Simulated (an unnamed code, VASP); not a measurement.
One calculation of InSb, two programs

```
CELL_PARAMETERS angstrom
4.64532 0.00000 0.00000
-2.32266 4.02297 0.00000
0.00000 0.00000 19.04912
ATOMIC_POSITIONS crystal
In 0.33333 0.66667 0.27689
In 0.44444 0.55556 0.52859
Sb 0.66667 0.33333 0.23623
Sb 0.77778 0.22222 0.48793
```

Alike in both runs: task single point; functional PBE; dispersion D3(BJ); k mesh 6 × 6 × 1; occupations gaussian, width 0.05 eV; no spin polarisation.

|  | VASP | unnamed code |
| --- | --- | --- |
| version | VASP 6.6.1 | unnamed code |
| potentials or method | VASP PAW PBE potentials, release 64 (In_d, Sb), cutoff 400 eV | scalar-relativistic, plane waves, PAW |
| valence electrons in the cell | 36 | 56 |

```csv
,VASP,unnamed code,unnamed code less VASP
gap on the k mesh at the Fermi level (eV),0.17,0.20,+0.022
least direct gap on the mesh (eV),0.19,0.20,+0.011
rms of the force components (eV/Å),0.053,0.052,-0.0012
```

VASP's potentials hold 36 valence electrons a cell and the unnamed code's 56, so a difference there can come from the potentials and not from the codes.

Neither program's run includes spin-orbit coupling.

Cost of the runs:

- unnamed code: 7.6 s of wall time on 1 thread of an Intel Xeon Platinum 8559C (Emerald Rapids), started by `dft run input.yaml --threads 1 --pin off --max-ram 3072MiB --backend cpu --events-out ev --progress --plain --runs-dir out`.

Each run was timed once on a host shared with other jobs, which can slow it. A run may also have computed things that aren't shown. The unnamed code was a development build.
